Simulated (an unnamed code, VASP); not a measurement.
**One calculation of ZrSe2, two programs**

```xyz
3
Lattice="3.7015 0.0000 0.0000 -1.8507 3.2056 0.0000 0.0000 0.0000 24.2600" Properties=species:S:1:pos:R:3 pbc="T T T"
Se    0.0000    0.0000   13.4813
Se    0.0000    2.1371   16.7120
Zr    1.8507    1.0685   15.0944
```

Alike in both runs: task single point; functional PBE; dispersion D3(BJ); k mesh 12 × 12 × 1; occupations gaussian, width 0.04 eV; no spin polarisation.

|  | VASP | unnamed code |
| --- | --- | --- |
| version | VASP 6.6.1 | unnamed code |
| potentials or method | VASP PAW PBE potentials, release 64 (Se, Zr_sv), cutoff 400 eV | scalar-relativistic, plane waves, PAW |
| valence electrons in the cell | 24 | 44 |

|  | VASP | unnamed code | unnamed code less VASP |
| --- | --- | --- | --- |
| gap on the k mesh at the Fermi level (eV) | 0.20 | 0.20 | +0.001 |
| least direct gap on the mesh (eV) | 1.06 | 1.06 | +0.003 |
| rms of the force components (eV/Å) | 0.024 | 0.017 | -0.0069 |

VASP's potentials hold 24 valence electrons a cell and the unnamed code's 44, so a difference there can come from the potentials and not from the codes.

Cost of the runs:

|  | VASP | unnamed code |
| --- | --- | --- |
| wall time | not given | 10 s |
| run on | 1 core | 2 threads |
| processor | Intel Xeon Platinum 8488C (Sapphire Rapids) | Arm Neoverse V1 |
| launch command | `mpirun -np 1 vasp_std > vasp.out` | `dft run input.yaml --threads 2 --pin off --max-ram 5120MiB --backend cpu --events-out ev --progress --plain --runs-dir out` |

Each time is that of a single run on a host shared with other jobs, which can slow it. A run may also have computed things that aren't shown. The unnamed code was a development build. These times show the scale of the cost.
